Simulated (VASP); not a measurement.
An input for VASP 6.6.1 (Al (a cell with a defect)):

The input INCAR:

```
  PREC = Accurate
  ENCUT = 520
  EDIFF = 1E-6
  ISMEAR = 0
  SIGMA = 0.05
  LREAL = Auto
  LASPH = T
  NELM = 100
  ALGO = Normal
  ISIF = 2
  LWAVE = F
  LCHARG = F
  GGA = PE
  NBANDS = 68
```

Contents of KPOINTS:

```
regular mesh
0
Gamma
  3 3 3
```

File POSCAR:

```
Al
1.0
    8.1000000000      0.0000000000      0.0000000000
    0.0000000000      8.1000000000      0.0000000000
    0.0000000000      0.0000000000      8.1000000000
Al
31
Direct
    0.4957556790      0.0065245679      0.0000061728
    0.7430966667      0.2538782716      0.0000043210
    0.7506691358     -0.0010433333      0.2511658025
    0.0002306173      0.0006472840      0.0000059259
    0.3746045679      0.3750344444      0.0000070370
    0.7489870370      0.7494033333      0.0000072840
    0.2483507407      0.0035969136      0.2457741975
    0.5062065432      0.2434246914      0.2686371605
    0.7460376543      0.5012867901      0.2457755556
    0.5003176543     -0.0087135802      0.5000056790
    0.7583469136      0.2493270370      0.5000046914
    0.7506702469     -0.0010441975      0.7488454321
    0.0061116049      0.4961701235      0.0000056790
    0.2534635802      0.7435119753      0.0000064198
    0.0031832099      0.2487635802      0.2457749383
    0.2430064198      0.5066229630      0.2686470370
    0.5008725926      0.7464487654      0.2457786420
   -0.0004971605     -0.0000829630      0.5000056790
    0.2473766667      0.2477885185      0.5000051852
    0.5018479012      0.5022590123      0.5000059259
    0.7497170370      0.7501318519      0.5000061728
    0.2483503704      0.0036006173      0.7542390123
    0.5062082716      0.2434234568      0.7313723457
    0.7460365432      0.5012887654      0.7542358025
   -0.0014577778      0.7510855556      0.2511667901
   -0.0091327160      0.5007316049      0.5000061728
    0.2489143210      0.7587667901      0.5000083951
    0.0031825926      0.2487656790      0.7542349383
    0.2430081481      0.5066218519      0.7313653086
    0.5008730864      0.7464514815      0.7542351852
   -0.0014579012      0.7510849383      0.7488467901
```

Potentials or basis: VASP PAW PBE potentials, release 64 (Al).

Launch:

```sh
$ cat potpaw_PBE.64/Al/POTCAR > POTCAR
$ mpirun -np 1 vasp_std > vasp.out
```

Task: What does the program do with it?

Result: The run stopped without a result. It printed:

OUTCAR:

```text
PREC = Accurate
   ENCUT = 520
   EDIFF = 1E-6
   ISMEAR = 0
   LREAL = Auto
   LASPH = T
   NELM = 100
   ISIF = 2
   GGA = PE

[... 106 lines left out ...]
|     E        R     R  R     R  O     O  R     R     ###     ###     ###     |
|     EEEEE    RRRRRR   RRRRRR   O     O  RRRRRR       #       #       #      |
|     E        R   R    R   R    O     O  R   R                               |
|     E        R    R   R    R   O     O  R    R      ###     ###     ###     |
|     EEEEEEE  R     R  R     R  OOOOOOO  R     R     ###     ###     ###     |
|                                                                             |
|     VERY BAD NEWS! internal error in subroutine POSMAP: symmetry            |
|     equivalent atom not found, you might try decreasing or increasing       |
|     SYMPREC by an order of magnitude. 11                                    |
|                                                                             |
|       ---->  I REFUSE TO CONTINUE WITH THIS SICK JOB ... BYE!!! <----       |
|                                                                             |
 -----------------------------------------------------------------------------
```

On the terminal:

```text
POSCAR found type information on POSCAR Al
 POSCAR found :  1 types and      31 ions
[... 19 lines left out ...]

1
```

The PBE single point behind this (31 atoms in its input) lasted 0.6 s of wall time on one MPI rank of Intel Xeon 6975P-C (Granite Rapids). The host was shared with other jobs, which can slow a run.
